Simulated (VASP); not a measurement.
# PbF2 (Fm-3m) in VASP: G0W0 quasiparticle levels with PBE

Aim: the G0W0 quasiparticle levels of PbF2 with PBE.

All numbers are computed with VASP 6.6.1; they aren't measurements. Logs are shortened: lines on timing, memory, paths and dates and some standing lists are left out, and cuts for length are marked.

## 1. The cell of the first run

It takes space group Fm-3m (No. 225, cubic). Conventional cell: a = 5.892 Å, b = 5.892 Å, c = 5.892 Å, α = 90.00°, β = 90.00°, γ = 90.00°. Within 3.4 Å of Pb (site symmetry m-3m) lie 8 F at 2.55 Å. F (site symmetry -43m) has 4 Pb at 2.55 Å and 6 F at 2.95 Å within 3.4 Å.

## 2. G0W0 quasiparticle levels, PBE

Contents of POSCAR:

```
PbF2
1.0
    0.0000000000      2.9458082805      2.9458082805
    2.9458082805      0.0000000000      2.9458082805
    2.9458082805      2.9458082805      0.0000000000
Pb F
1 2
Direct
    0.0000000000      0.0000000000      0.0000000000
    0.2500000000      0.2500000000      0.2500000000
    0.7500000000      0.7500000000      0.7500000000
```

Contents of INCAR.step1:

```
PREC = Accurate
ENCUT = 500
EDIFF = 1E-8
ISMEAR = 0
SIGMA = 0.01
LREAL = False
LASPH = True
NELM = 60
ALGO = Normal
LWAVE = True
LCHARG = False
GGA = PE
```

Contents of INCAR.step2:

```
PREC = Accurate
ENCUT = 500
EDIFF = 1E-8
ISMEAR = 0
SIGMA = 0.01
LREAL = False
LASPH = True
NELM = 1
ALGO = Exact
LWAVE = True
LCHARG = False
GGA = PE
NBANDS = 131
LOPTICS = True
ISTART = 1
```

Contents of INCAR.step3:

```
PREC = Accurate
ENCUT = 500
EDIFF = 1E-8
ISMEAR = 0
SIGMA = 0.01
LREAL = False
LASPH = True
ALGO = EVGW0
LWAVE = False
LCHARG = False
GGA = PE
NELMGW = 1
NBANDS = 131
ENCUTGW = 100.0
NOMEGA = 96
PRECFOCK = Fast
ISTART = 1
NBANDSGW = 23
OMEGAMAX = 20
```

Contents of KPOINTS:

```
regular mesh
0
Gamma
  6 6 6
```

Potentials or basis: VASP PAW PBE potentials, release 64 (Pb_d_GW, F_GW).

The run is started by

```bash
$ cat potpaw_PBE.64/Pb_d_GW/POTCAR potpaw_PBE.64/F_GW/POTCAR > POTCAR
$ cp INCAR.step1 INCAR
$ mpirun -np 1 vasp_std > vasp.out
$ cp INCAR.step2 INCAR
$ mpirun -np 1 vasp_std > vasp.out
$ cp INCAR.step3 INCAR
$ mpirun -np 1 vasp_std > vasp.out
```

OUTCAR:

```text
PREC = Accurate
   ENCUT = 500
   EDIFF = 1E-8
   ISMEAR = 0
   LREAL = False
   LASPH = True
   GGA = PE
   NELMGW = 1
   ENCUTGW = 100.0
   PRECFOCK = Fast
   ISTART = 1

 ion  position               nearest neighbor table
   1  0.000  0.000  0.000-
   2  0.250  0.250  0.250-
   3  0.750  0.750  0.750-

  LATTYP: Found a face centered cubic cell.
 ALAT       =     5.8916165610

  Lattice vectors:

 A1 = (   0.0000000000,   2.9458082805,   2.9458082805)
 A2 = (   2.9458082805,   0.0000000000,   2.9458082805)
 A3 = (   2.9458082805,   2.9458082805,   0.0000000000)

Analysis of symmetry for initial positions (statically):
=====================================================================
 Subroutine PRICEL returns:
 Original cell was already a primitive cell.

 Routine SETGRP: Setting up the symmetry group for a
 face centered cubic supercell.

 Subroutine GETGRP returns: Found 48 space group operations
 (whereof 48 operations were pure point group operations)
 out of a pool of 48 trial point group operations.

The static configuration has the point symmetry O_h .

Analysis of symmetry for dynamics (positions and initial velocities):
=====================================================================
 Subroutine PRICEL returns:
 Original cell was already a primitive cell.

 Routine SETGRP: Setting up the symmetry group for a
 face centered cubic supercell.

 Subroutine GETGRP returns: Found 48 space group operations
 (whereof 48 operations were pure point group operations)
 out of a pool of 48 trial point group operations.

The dynamic configuration has the point symmetry O_h .

 Subroutine INISYM returns: Found 48 space group operations
 (whereof 48 operations are pure point group operations),
 and found     1 'primitive' translations

----------------------------------------------------------------------------------------

                                     Primitive cell

  volume of cell :      51.1262

  direct lattice vectors                    reciprocal lattice vectors
     0.000000000  2.945808281  2.945808281    -0.169732702  0.169732702  0.169732702
     2.945808281  0.000000000  2.945808281     0.169732702 -0.169732702  0.169732702
     2.945808281  2.945808281  0.000000000     0.169732702  0.169732702 -0.169732702

  length of vectors
     4.166002022  4.166002022  4.166002022     0.293985664  0.293985664  0.293985664
[... 35 lines left out ...]

 Found     16 irreducible k-points:

 Following reciprocal coordinates:
            Coordinates               Weight
  0.000000  0.000000  0.000000      1.000000
  0.166667  0.000000  0.000000      8.000000
  0.333333  0.000000  0.000000      8.000000
  0.500000  0.000000  0.000000      4.000000
  0.166667  0.166667  0.000000      6.000000
  0.333333  0.166667  0.000000     24.000000
[... 8 lines left out ...]
 -0.333333  0.333333  0.166667     24.000000
 -0.333333  0.500000  0.166667     12.000000
   k-points           NKPTS =     16   k-points in BZ     NKDIM =    216   number of bands    NBANDS=    131
   number of dos      NEDOS =    301   number of ions     NIONS =      3
   total plane-waves  NPLWV =  27000
   dimension x,y,z NGX =    30 NGY =   30 NGZ =   30
   dimension x,y,z NGXF=    60 NGYF=   60 NGZF=   60
   ions per type =               1   2
   NGX,Y,Z   is equivalent  to a cutoff of  11.97, 11.97, 11.97 a.u.
   NGXF,Y,Z  is equivalent  to a cutoff of  23.94, 23.94, 23.94 a.u.
 SYSTEM =  unknown system
   PREC   = accura    normal or accurate (medium, high low for compatibility)
   ISTART =      1    job   : 0-new  1-cont  2-samecut
   ICHARG =      0    charge: 1-file 2-atom 10-const
   ISPIN  =      1    spin polarized calculation?
   LNONCOLLINEAR =      F non collinear calculations
   LSORBIT =      F    spin-orbit coupling
   LASPH  =      T    aspherical Exc in radial PAW
   ENCUT  =  500.0 eV  36.75 Ry    6.06 a.u.   7.60  7.60  7.60*2*pi/ulx,y,z
   NELM   =     60;   NELMIN=  2; NELMDL=  0     # of ELM steps
   EDIFF  = 0.1E-07   stopping-criterion for ELM
   LREAL  =      F    real-space projection
   EDIFFG = 0.1E-06   stopping-criterion for IOM
   NSW    =      0    number of steps for IOM
   IBRION =     -1    ionic relax: 0-MD 1-quasi-New 2-CG
   NFREE  =      0    steps in history (QN), initial steepest desc. (CG)
   ISIF   =      0    stress and relaxation
   ISYM   =      3    0-nonsym 1-usesym 2-fastsym
   POTIM  = 0.5000    time-step for ionic-motion
   TEBEG  =    0.0;   TEEND  =   0.0 temperature during run
   PSTRESS=    0.0 pullay stress
   NELECT =      30.0000    total number of electrons
   NUPDOWN=      -1.0000    fix difference up-down
   EMIN   =  10.00;   EMAX   =-10.00  energy-range for DOS
   EFERMI =   0.00;   METHOD = LEGACY
   ISMEAR =     0;   SIGMA  =   0.01  broadening in eV -4-tet -1-fermi 0-gaus
   EFERMI_NEDOS =   21; number of points for ismear=-14 and -15
   IALGO  =     38    algorithm
   IMIX   =      4    mixing-type and parameters
     AMIX     =   0.40;   BMIX     =  1.00
     AMIX_MAG =   1.60;   BMIX_MAG =  1.00
  volume/ion in A,a.u.               =      17.04       115.01
  Fermi-wavevector in a.u.,A,eV,Ry     =   1.370569  2.589999 25.557976  1.878458
  Thomas-Fermi vector in A             =   2.496343
   LORBIT       =      0    0 simple, 1 ext, 2 COOP (PROOUT), +10 PAW based schemes
   GGA     = PE    functional components
   LHFCALC =     T    Hartree Fock is set to
   PRECFOCK=fast      Normal, Fast or Accurate (Low or Medium for compatibility)
   ENCUT4O =  -1.0   cutoff for four orbital integrals eV
   NKREDX  =     1    reduce k-point grid by
   NKREDY  =     1    reduce k-point grid by
   NKREDZ  =     1    reduce k-point grid by
   AEXX    =    1.0000 exact exchange contribution
   HFSCREEN=    0.0000 screening length (either q_TF or 0.3 A-1)
   HFSCREENC=   0.0000 screening length for correlation (either q_TF or 0.3 A-1)
   ENCUTFOCK=  -1.0 apply spherical cutoff to Coloumb kernel
   IVDW    =     0    specifies the selected vdW correction
   LEPSILON=     F    determine dielectric tensor
   LRPA    =     F    only Hartree local field effects (RPA)
   LRPAFORCE           =     F    calculate RPA forces
   ENCUTGW             = 100.0    cutoff for response function in eV
   ENCUTGWSOFT         =  80.0    soft cutoff for Coulomb kernel in GW response function in eV
   ENCUTLF             =  -1.0    cutoff for local field effects
   NELMGW              =     1    number of iterations in solving QP/BSE equation
   NELMHF              =     1    number of iterations in the inner HF iteration
   NKREDLFX            =     1    NKREDLFY  =   1   NKREDLFZ  =   1
 non-spin polarized calculation
 Gauss-broadening in eV      SIGMA  =   0.01
  energy-cutoff  :      500.00
  volume of cell :       51.13
 maximum number of plane-waves:      1313
  NGX = 18; NGY = 18; NGZ = 18
   NGX = 15   NGY = 15   NGZ = 15
 maximum number of plane-waves:       125
 NGX is ok and might be reduce to    18

 QP shifts <psi_nk| G(iteration)W_0 |psi_nk>: iteration 1
 for sc-GW calculations column KS-energies equals QP-energies in previous step
 and V_xc(KS)=  KS-energies - (<T + V_ion + V_H > + <T+V_H+V_ion>^1  + <V_x>^1)

 k-point   1 :       0.0000    0.0000    0.0000
  band No.  KS-energies  QP-energies   sigma(KS)   V_xc(KS)     V^pw_x(r,r')   Z            occupation Imag(sigma)

      1    -136.6627    -164.1064     -29.7217       5.4437     -36.1809       0.7804       2.0000       0.1221
      2     -20.8906     -23.7738     -26.4414     -22.2838     -36.3375       0.6935       2.0000       0.9287
      3     -20.2462     -22.9793     -27.4197     -23.3277     -37.3784       0.6679       2.0000       0.8103
      4     -14.0627     -23.3554     -21.2957      -9.9297     -25.3624       0.8176       2.0000       0.2230
      5     -14.0627     -23.3554     -21.2957      -9.9297     -25.3624       0.8176       2.0000       0.2230
      6     -14.0627     -23.3554     -21.2957      -9.9297     -25.3624       0.8176       2.0000       0.2230
[... 420 lines left out ...]
     22      16.9873      17.8290      -8.1422      -9.1482      -3.6653       0.8367       0.0000      -0.2315
     23      18.1936      18.7944      -7.5613      -8.2803      -3.0970       0.8357       0.0000      -0.3285
```

OUTCAR.step1:

```text
PREC = Accurate
   ENCUT = 500
   EDIFF = 1E-8
   ISMEAR = 0
   LREAL = False
[... 565 lines left out ...]
      0.00000      0.00000      0.00000        -0.000000     -0.000000      0.000000
      1.47290      1.47290      1.47290         0.000000     -0.000000     -0.000000
      4.41871      4.41871      4.41871        -0.000000      0.000000      0.000000
 -----------------------------------------------------------------------------------
    total drift:                                0.000000     -0.000000      0.000000

  FREE ENERGIE OF THE ION-ELECTRON SYSTEM (eV)
  ---------------------------------------------------
  free  energy   TOTEN  =       -14.3168108392 eV

  energy  without entropy=      -14.3168108392  energy(sigma->0) =      -14.31681084
```

Run time: 23 min. Hardware: 1 thread of Intel Xeon 6975P-C (Granite Rapids), shared host; peak memory 1 GiB.

What came out:

| Property | Result |
| --- | --- |
| Quasiparticle gap | 6.13 eV |
| Least direct quasiparticle gap | 6.44 eV |
| Band gap of the starting levels on the mesh | 4.44 eV |
| Least direct gap of the starting levels on the mesh | 4.56 eV |

Caveat: bands, screening cutoff and mesh are small and nothing is extrapolated, so the quasiparticle values aren't converged; spin-orbit coupling is left out, which moves the levels of the heavy elements.
